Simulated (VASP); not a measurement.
# CuI in VASP: notebook

CuI is run at these levels: BLYP+D4, LDA, RPBE, PBE; tasks: single point.

Everything below comes from runs of VASP 6.6.1. Logs are shortened: lines on timing, memory, paths and dates and some standing lists are left out, and cuts for length are marked.

### 1 The cell of the first run

Symmetry: Fm-3m, No. 225, cubic system. Conventional cell: a = 5.724 Å, b = 5.724 Å, c = 5.724 Å, α = 90.00°, β = 90.00°, γ = 90.00°. Within 3.8 Å of I (site symmetry m-3m) lie 6 Cu at 2.86 Å. Within 3.8 Å of Cu (site symmetry m-3m) lie 6 I at 2.86 Å.

### 2 Single point, BLYP+D4

INCAR

```
SYSTEM = CuI
PREC     = Accurate       ! precision mode
ENCUT    = 520            ! plane-wave cutoff, eV
EDIFF    = 1E-6           ! SCF threshold, eV
ISMEAR   = 0              ! smearing method
SIGMA    = 0.1            ! smearing width, eV
LREAL    = .False.        ! projectors in reciprocal space
LASPH    = .True.         ! aspherical terms in the spheres
NELM     = 60             ! most SCF steps
ALGO     = Normal         ! electronic algorithm
ISIF     = 2              ! what is computed and relaxed
LWAVE    = .False.        ! write WAVECAR
LCHARG   = .False.        ! write CHGCAR
GGA      = B5             ! functional
ALDAX    = 1.0          
AGGAX    = 1.0          
AGGAC    = 1.0          
ALDAC    = 0.0          
IVDW     = 13             ! dispersion correction
VDW_S6   = 1.0          
VDW_S8   = 2.34076671   
VDW_A1   = 0.44488865   
VDW_A2   = 4.0933009    
NBANDS   = 16             ! bands
```

KPOINTS

```
regular mesh
0
Gamma
  8 8 8
  0 0 0
```

POSCAR

```
CuI
1.0
    0.0000000000      2.8620890000      2.8620890000
    2.8620890000      0.0000000000      2.8620890000
    2.8620890000      2.8620890000      0.0000000000
I Cu
1 1
Direct
    0.5000000000      0.5000000000      0.5000000000
    0.0000000000      0.0000000000      0.0000000000
```

Potentials or basis: VASP PAW PBE potentials, release 64 (I, Cu).

Started as:

```console
cat potpaw_PBE.64/I/POTCAR potpaw_PBE.64/Cu/POTCAR > POTCAR
mpirun -np 1 vasp_std > vasp.out
```

OUTCAR:

```text
SYSTEM = CuI
   PREC = Accurate
   ENCUT = 520
   EDIFF = 1E-6
   ISMEAR = 0
   LREAL = .False.
   LASPH = .True.
   NELM = 60
   ISIF = 2
   GGA = B5
   IVDW = 13

 ion  position               nearest neighbor table
   1  0.500  0.500  0.500-   2 2.86   2 2.86   2 2.86   2 2.86   2 2.86   2 2.86
   2  0.000  0.000  0.000-   1 2.86   1 2.86   1 2.86   1 2.86   1 2.86   1 2.86

  LATTYP: Found a face centered cubic cell.
 ALAT       =     5.7241780000

  Lattice vectors:

 A1 = (   0.0000000000,   2.8620890000,   2.8620890000)
 A2 = (   2.8620890000,   0.0000000000,   2.8620890000)
 A3 = (   2.8620890000,   2.8620890000,   0.0000000000)

Analysis of symmetry for initial positions (statically):
=====================================================================
 Subroutine PRICEL returns:
 Original cell was already a primitive cell.

 Routine SETGRP: Setting up the symmetry group for a
 face centered cubic supercell.

 Subroutine GETGRP returns: Found 48 space group operations
 (whereof 48 operations were pure point group operations)
 out of a pool of 48 trial point group operations.

The static configuration has the point symmetry O_h .

Analysis of symmetry for dynamics (positions and initial velocities):
=====================================================================
 Subroutine PRICEL returns:
 Original cell was already a primitive cell.

 Routine SETGRP: Setting up the symmetry group for a
 face centered cubic supercell.

 Subroutine GETGRP returns: Found 48 space group operations
 (whereof 48 operations were pure point group operations)
 out of a pool of 48 trial point group operations.

The dynamic configuration has the point symmetry O_h .

 Subroutine INISYM returns: Found 48 space group operations
 (whereof 48 operations are pure point group operations),
 and found     1 'primitive' translations

----------------------------------------------------------------------------------------

                                     Primitive cell

  volume of cell :      46.8899

  direct lattice vectors                    reciprocal lattice vectors
     0.000000000  2.862089000  2.862089000    -0.174697572  0.174697572  0.174697572
     2.862089000  0.000000000  2.862089000     0.174697572 -0.174697572  0.174697572
     2.862089000  2.862089000  0.000000000     0.174697572  0.174697572 -0.174697572

  length of vectors
     4.047605081  4.047605081  4.047605081     0.302585071  0.302585071  0.302585071

  position of ions in fractional coordinates (direct lattice)
     0.500000000  0.500000000  0.500000000
     0.000000000  0.000000000  0.000000000

  ion indices of the primitive-cell ions
   primitive index   ion index
                 1           1
                 2           2

----------------------------------------------------------------------------------------

 KPOINTS: regular mesh

Automatic generation of k-mesh.
 Grid dimensions read from file:
 generate k-points for:    8    8    8

 Generating k-lattice:

  Cartesian coordinates                     Fractional coordinates (reciprocal lattice)
    -0.021837197  0.021837197  0.021837197     0.125000000  0.000000000  0.000000000
     0.021837197 -0.021837197  0.021837197     0.000000000  0.125000000  0.000000000
     0.021837197  0.021837197 -0.021837197     0.000000000  0.000000000  0.125000000

  Length of vectors
     0.037823134  0.037823134  0.037823134

  Shift w.r.t. Gamma in fractional coordinates (k-lattice)
     0.000000000  0.000000000  0.000000000

 Subroutine IBZKPT returns following result:
 ===========================================

 Found     29 irreducible k-points:

 Following reciprocal coordinates:
            Coordinates               Weight
  0.000000  0.000000  0.000000      1.000000
  0.125000  0.000000  0.000000      8.000000
  0.250000  0.000000  0.000000      8.000000
  0.375000  0.000000  0.000000      8.000000
  0.500000  0.000000  0.000000      4.000000
  0.125000  0.125000  0.000000      6.000000
[... 16 lines left out ...]
  0.500000  0.250000  0.125000     48.000000
 -0.375000  0.250000  0.125000     24.000000
 [... further k-points ...]
   k-points           NKPTS =     29   k-points in BZ     NKDIM =     29   number of bands    NBANDS=     16
   number of dos      NEDOS =    301   number of ions     NIONS =      2
   total plane-waves  NPLWV =  27000
   dimension x,y,z NGX =    30 NGY =   30 NGZ =   30
   dimension x,y,z NGXF=    60 NGYF=   60 NGZF=   60
   ions per type =               1   1
   NGX,Y,Z   is equivalent  to a cutoff of  12.32, 12.32, 12.32 a.u.
   NGXF,Y,Z  is equivalent  to a cutoff of  24.64, 24.64, 24.64 a.u.
 SYSTEM =  CuI
   PREC   = accura    normal or accurate (medium, high low for compatibility)
   ISTART =      0    job   : 0-new  1-cont  2-samecut
   ICHARG =      2    charge: 1-file 2-atom 10-const
   ISPIN  =      1    spin polarized calculation?
   LNONCOLLINEAR =      F non collinear calculations
   LSORBIT =      F    spin-orbit coupling
   LASPH  =      T    aspherical Exc in radial PAW
   ENCUT  =  520.0 eV  38.22 Ry    6.18 a.u.   7.53  7.53  7.53*2*pi/ulx,y,z
   NELM   =     60;   NELMIN=  2; NELMDL= -5     # of ELM steps
   EDIFF  = 0.1E-05   stopping-criterion for ELM
   LREAL  =      F    real-space projection
[... 7 lines left out ...]
   TEBEG  =    0.0;   TEEND  =   0.0 temperature during run
   PSTRESS=    0.0 pullay stress
   NELECT =      18.0000    total number of electrons
   NUPDOWN=      -1.0000    fix difference up-down
   EMIN   =  10.00;   EMAX   =-10.00  energy-range for DOS
   EFERMI =   0.00;   METHOD = LEGACY
   ISMEAR =     0;   SIGMA  =   0.10  broadening in eV -4-tet -1-fermi 0-gaus
   EFERMI_NEDOS =   21; number of points for ismear=-14 and -15
   IALGO  =     38    algorithm
   IMIX   =      4    mixing-type and parameters
     AMIX     =   0.40;   BMIX     =  1.00
     AMIX_MAG =   1.60;   BMIX_MAG =  1.00
  volume/ion in A,a.u.               =      23.44       158.21
  Fermi-wavevector in a.u.,A,eV,Ry     =   1.189796  2.248389 19.260607  1.415615
  Thomas-Fermi vector in A             =   2.325895
   LORBIT       =      0    0 simple, 1 ext, 2 COOP (PROOUT), +10 PAW based schemes
   GGA     = B5    functional components
   LHFCALC =     F    Hartree Fock is set to
   AEXX    =    0.0000 exact exchange contribution
   IVDW    =    13    specifies the selected vdW correction
   LEPSILON=     F    determine dielectric tensor
   LRPA    =     F    only Hartree local field effects (RPA)
 non-spin polarized calculation
 Gauss-broadening in eV      SIGMA  =   0.10
  energy-cutoff  :      520.00
  volume of cell :       46.89
 maximum number of plane-waves:      1283
   NGX = 15   NGY = 15   NGZ = 15

 number of electron      18.0000005 magnetization

 Free energy of the ion-electron system (eV)
  ---------------------------------------------------
  ext. energy  EPLUGINS =         0.00000000
  ---------------------------------------------------
  free energy    TOTEN  =        -3.98795441 eV

  energy without entropy =       -3.98640892  energy(sigma->0) =       -3.98718166

 E-fermi :   6.6490     XC(G=0):  -9.4211

 val. band max:        6.5964570605   @ k =   0.5000   0.0000   0.0000
 cond. band min:       6.7993774914   @ k =   0.3750   0.3750   0.0000
 fundamental gap:      0.2029204308
 Fermi energy:         6.6489936331

 k-point     1 :       0.0000    0.0000    0.0000
  band No.  band energies     occupation
      1      -7.6110      2.00000
      2       4.6122      2.00000
      3       4.6122      2.00000
      4       4.6402      2.00000
      5       4.6402      2.00000
      6       4.6402      2.00000
[... 8 lines left out ...]
     15      15.3605      0.00000
     16      15.3605      0.00000

 k-point     2 :       0.1250    0.0000    0.0000
  band No.  band energies     occupation
      1      -7.4976      2.00000
      2       3.6319      2.00000
      3       4.0833      2.00000
      4       4.0833      2.00000
      5       4.6664      2.00000
      6       4.6664      2.00000
[... 8 lines left out ...]
     15      14.8681      0.00000
     16      15.2355      0.00000

 k-point     3 :       0.2500    0.0000    0.0000
  band No.  band energies     occupation
      1      -7.1968      2.00000
      2       2.0317      2.00000
      3       3.5684      2.00000
      4       3.5684      2.00000
      5       4.7395      2.00000
      6       4.7396      2.00000
[... 8 lines left out ...]
     15      15.6862      0.00000
     16      15.6862      0.00000

 k-point     4 :       0.3750    0.0000    0.0000
  band No.  band energies     occupation
      1      -6.8454      2.00000
      2       0.7967      2.00000
      3       3.2316      2.00000
      4       3.2316      2.00000
      5       4.8153      2.00000
      6       4.8153      2.00000
[... 8 lines left out ...]
     15      17.1445      0.00000
     16      17.1445      0.00000

 k-point     5 :       0.5000    0.0000    0.0000
  band No.  band energies     occupation
      1      -6.6791      2.00000
      2       0.3239      2.00000
      3       3.1150      2.00000
      4       3.1150      2.00000
      5       4.8474      2.00000
      6       4.8474      2.00000
[... 8 lines left out ...]
     15      18.4825      0.00000
     16      18.4825      0.00000

 k-point     6 :       0.1250    0.1250    0.0000
  band No.  band energies     occupation
      1      -7.4610      2.00000
      2       3.3551      2.00000
      3       4.2318      2.00000
      4       4.2318      2.00000
      5       4.6065      2.00000
      6       4.6282      2.00000
[... 8 lines left out ...]
     15      16.3649      0.00000
     16      16.3649      0.00000

 k-point     7 :       0.2500    0.1250    0.0000
  band No.  band energies     occupation
      1      -7.2253      2.00000
      2       2.3613      2.00000
      3       3.6379      2.00000
      4       3.7695      2.00000
      5       4.6451      2.00000
      6       4.7269      2.00000
[... 8 lines left out ...]
     15      16.5852      0.00000
     16      16.6083      0.00000

 k-point     8 :       0.3750    0.1250    0.0000
  band No.  band energies     occupation
      1      -6.8896      2.00000
      2       1.2165      2.00000
      3       3.1561      2.00000
      4       3.3485      2.00000
      5       4.7293      2.00000
      6       4.8215      2.00000
[... 8 lines left out ...]
     15      17.4926      0.00000
     16      17.7983      0.00000

 k-point     9 :       0.5000    0.1250    0.0000
  band No.  band energies     occupation
      1      -6.6524      2.00000
      2       0.5447      2.00000
      3       2.9361      2.00000
      4       3.1327      2.00000
      5       4.8139      2.00000
      6       4.8555      2.00000
[... 8 lines left out ...]
     15      18.5729      0.00000
     16      18.8731      0.00000
[... 172 lines left out ...]
 k-point    19 :       0.5000    0.3750    0.0000
  band No.  band energies     occupation
      1      -6.5051      2.00000
      2       1.3634      2.00000
      3       2.7652      2.00000
      4       3.2645      2.00000
      5       4.5416      2.00000
      6       4.8680      2.00000
[... 8 lines left out ...]
     15      19.5342      0.00000
     16      20.2527      0.00000

 k-point    20 :      -0.3750    0.3750    0.0000
  band No.  band energies     occupation
      1      -6.4587      2.00000
      2       1.6621      2.00000
      3       1.7594      2.00000
      4       3.1311      2.00000
      5       4.6879      2.00000
      6       4.8886      2.00000
[... 8 lines left out ...]
     15      17.9548      0.00000
     16      20.3608      0.00000

 k-point    21 :       0.5000    0.5000    0.0000
  band No.  band energies     occupation
      1      -6.4704      2.00000
      2       1.2812      2.00000
      3       3.3099      2.00000
      4       3.3099      2.00000
      5       4.4045      2.00000
      6       4.7221      2.00000
[... 8 lines left out ...]
     15      19.4180      0.00000
     16      20.2525      0.00000

 k-point    22 :       0.3750    0.2500    0.1250
  band No.  band energies     occupation
      1      -6.9733      2.00000
      2       1.7200      2.00000
      3       3.3233      2.00000
      4       3.3640      2.00000
      5       4.6909      2.00000
      6       4.7773      2.00000
[... 8 lines left out ...]
     15      17.7865      0.00000
     16      18.2925      0.00000

 k-point    23 :       0.5000    0.2500    0.1250
  band No.  band energies     occupation
      1      -6.6889      2.00000
      2       1.1015      2.00000
      3       2.7890      2.00000
      4       3.1189      2.00000
      5       4.7603      2.00000
      6       4.8496      2.00000
[... 8 lines left out ...]
     15      18.0396      0.00000
     16      18.9737      0.00000

 k-point    24 :      -0.3750    0.2500    0.1250
  band No.  band energies     occupation
      1      -6.5588      2.00000
      2       0.8277      2.00000
      3       2.5969      2.00000
      4       3.0279      2.00000
      5       4.8220      2.00000
      6       4.8423      2.00000
[... 8 lines left out ...]
     15      16.8271      0.00000
     16      19.6219      0.00000

 [... further k-points ...]

------------------------ aborting loop because EDIFF is reached ----------------------------------------

  DFT-D4 for vdW energy calculation

  Edisp (eV):   -1.66177

  FORCE on cell =-STRESS in cart. coord.  units (eV):
  Direction    XX          YY          ZZ          XY          YZ          ZX
  --------------------------------------------------------------------------------------
  -------------------------------------------------------------------------------------
  Total      -0.01065    -0.01065    -0.01065    -0.00000     0.00000    -0.00000
  in kB      -0.36402    -0.36402    -0.36402    -0.00000     0.00000    -0.00000
  external pressure =       -0.36 kB  Pullay stress =        0.00 kB

 VOLUME and BASIS-vectors are now :
 -----------------------------------------------------------------------------
  energy-cutoff  :      520.00
  volume of cell :       46.89
      direct lattice vectors                 reciprocal lattice vectors
     0.000000000  2.862089000  2.862089000    -0.174697572  0.174697572  0.174697572
     2.862089000  0.000000000  2.862089000     0.174697572 -0.174697572  0.174697572
     2.862089000  2.862089000  0.000000000     0.174697572  0.174697572 -0.174697572

 POSITION                                       TOTAL-FORCE (eV/Angst)
 -----------------------------------------------------------------------------------
      2.86209      2.86209      2.86209         0.000000      0.000000     -0.000000
      0.00000      0.00000      0.00000        -0.000000     -0.000000      0.000000
 -----------------------------------------------------------------------------------
    total drift:                               -0.000000      0.000000      0.000000

  FREE ENERGIE OF THE ION-ELECTRON SYSTEM (eV)
  ---------------------------------------------------
  free  energy   TOTEN  =        -5.6497292234 eV

  energy  without entropy=       -5.6481837288  energy(sigma->0) =       -5.64895648
```

Wall time 50 s (1 thread of Intel Xeon Platinum 8259CL at 2.50GHz (Skylake/Cascade Lake), shared host); peak memory 0.17 GiB.

What came out:

| Quantity | Value |
| --- | --- |
| Free energy | -5.6497 eV |
| Pressure | 0.0 GPa |
| Band gap on the k mesh | zero (band 9 reaches 6.60 eV, above the bottom of band 10 at 6.17 eV) |
| Dispersion energy per atom | -0.831 eV |

Caveat: the PAW data sets were made with another functional, which shifts forces and pressure a little; spin-orbit coupling is left out, which moves the levels of the heavy elements; semilocal functionals often make such compounds metallic where correlation or magnetic order opens a gap, which also shifts bond lengths; pairwise dispersion overbinds metals, which lowers pressure and volume.

### 3 Single point, LDA

INCAR

```
ALGO = Normal ; EDIFF = 1E-6
ENCUT = 520 ; GGA = CA
ISIF = 2 ; ISMEAR = 0
LASPH = True ; LCHARG = False
LREAL = False ; LWAVE = False
NBANDS = 16 ; NELM = 60
PREC = Accurate ; SIGMA = 0.05
```

KPOINTS

```
k-points
0
Gamma
  8 8 8
```

POSCAR is that of step 2.

Potentials or basis: VASP PAW LDA potentials, release 64 (I, Cu).

Started as:

```console
cat potpaw_LDA.64/I/POTCAR potpaw_LDA.64/Cu/POTCAR > POTCAR
mpirun -np 1 vasp_std > vasp.out
```

It took 26 s on 1 thread of Intel Xeon Platinum 8259CL at 2.50GHz (Skylake/Cascade Lake), shared host; peak memory 0.16 GiB.

Results (log left out):

```
Free energy            : -6.5027 eV
Pressure               : -5.2 GPa
Band gap on the k mesh : zero (band 9 reaches 5.98 eV, above the bottom of band 10 at 5.45 eV)
```

Levels at points of the mesh, in eV from the Fermi level:
```
           k point  band 5  band 6  band 7  band 8  band 9  band 10  band 11  band 12  band 13  band 14
(0.00, 0.00, 0.00)   -2.02   -2.02   -1.75   -1.75   -1.75     0.75     7.39     7.39     7.39     8.59
(0.50, 0.00, 0.00)   -1.80   -1.80   -1.71   -0.01   -0.01     2.73     4.38     4.38     5.54    10.63
(0.50, 0.50, 0.00)   -2.28   -1.92   -1.72   -1.72   -1.61    -0.54     4.43     9.91     9.91    10.27
```

Caveat: spin-orbit coupling is left out, which moves the levels of the heavy elements; semilocal functionals often make such compounds metallic where correlation or magnetic order opens a gap, which also shifts bond lengths.

### 4 Single point, RPBE

INCAR

```
SYSTEM = CuI
PREC = Accurate ; ENCUT = 520
EDIFF = 1E-7 ; ISMEAR = 0
SIGMA = 0.1 ; LREAL = .False.
LASPH = .True. ; NELM = 100
ALGO = Normal ; ISIF = 2
LWAVE = .False. ; LCHARG = .True.
GGA = RP ; LELF = .True.
LVHAR = .True. ; NBANDS = 16
```

KPOINTS

```
Automatic mesh
0
Gamma
  8 8 8
  0 0 0
```

POSCAR is that of step 3.

Potentials or basis: VASP PAW PBE potentials, release 64 (I, Cu).

Started as:

```console
cat potpaw_PBE.64/I/POTCAR potpaw_PBE.64/Cu/POTCAR > POTCAR
mpirun -np 1 vasp_std > vasp.out
```

Run time: 40 s. Hardware: 1 thread of Intel Xeon Platinum 8259CL at 2.50GHz (Skylake/Cascade Lake), shared host; peak memory 0.18 GiB.

It converged, with:

- Free energy: -4.3206 eV
- Pressure: 2.7 GPa
- Band gap on the k mesh: zero (band 9 reaches 6.36 eV, above the bottom of band 10 at 5.96 eV)

Levels at points of the mesh, in eV from the Fermi level:
| k point | band 5 | band 6 | band 7 | band 8 | band 9 | band 10 | band 11 | band 12 | band 13 | band 14 |
| --- | --- | --- | --- | --- | --- | --- | --- | --- | --- | --- |
| (0.00, 0.00, 0.00) | -1.96 | -1.96 | -1.89 | -1.89 | -1.89 | 0.93 | 7.27 | 7.27 | 7.27 | 8.70 |
| (0.50, 0.00, 0.00) | -1.74 | -1.74 | -1.65 | -0.05 | -0.05 | 2.79 | 4.38 | 4.38 | 5.65 | 10.73 |
| (0.50, 0.50, 0.00) | -2.22 | -1.86 | -1.66 | -1.66 | -1.55 | -0.44 | 4.40 | 10.01 | 10.01 | 10.39 |

Caveat: the PAW data sets were made with another functional, which shifts forces and pressure a little; spin-orbit coupling is left out, which moves the levels of the heavy elements; semilocal functionals often make such compounds metallic where correlation or magnetic order opens a gap, which also shifts bond lengths.

[end of part 1 of 2]
